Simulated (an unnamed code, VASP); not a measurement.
SiC3: VASP beside the unnamed code

```
CELL_PARAMETERS angstrom
2.81527 1.62540 3.33800
-2.81527 1.62540 3.33800
0.00000 -3.25080 3.33800
ATOMIC_POSITIONS crystal
Si 0.62273 0.62273 0.62273
Si 0.37727 0.37727 0.37727
C 0.70914 0.14607 0.14607
C 0.85393 0.29086 0.85393
C 0.14607 0.70914 0.14607
C 0.29086 0.85393 0.85393
C 0.14607 0.14607 0.70914
C 0.85393 0.85393 0.29086
```

Alike in both runs: task relaxation of cell and atoms; functional PBE; k mesh 6 × 6 × 6; occupations gaussian, width 0.02 eV; no spin polarisation.

|  | VASP | unnamed code |
| --- | --- | --- |
| version | VASP 6.6.1 | unnamed code |
| potentials or method | VASP PAW PBE potentials, release 64 (Si, C) | scalar-relativistic, plane waves, PAW |
| plane-wave cutoff (eV) | 600 | 420 |
| valence electrons in the cell | 32 | 32 |

VASP gave:

* gap on the k mesh at the Fermi level, each at its own relaxed structure (eV): 0.88
* relaxed volume (Å³/atom): 11.40
* relaxed length of the cell vector where the two differ most in proportion (Å): 4.647

Task: Estimate the unnamed code's values.

Result: gap on the k mesh at the Fermi level, each at its own relaxed structure (eV): 0.89; relaxed volume (Å³/atom): 11.43; relaxed length of the cell vector where the two differ most in proportion (Å): 4.653.

Cost of the runs:

- unnamed code: 17 s of wall time on 1 thread of an Arm Neoverse V2, started by `dft run input.yaml --threads 1 --pin off --max-ram 2560MiB --backend cpu --events-out ev --progress --plain --runs-dir out`.

Each run was timed once on a shared host, so it is rough. The unnamed code's time covers its whole relaxation, of 4 steps. The unnamed code was a development build.
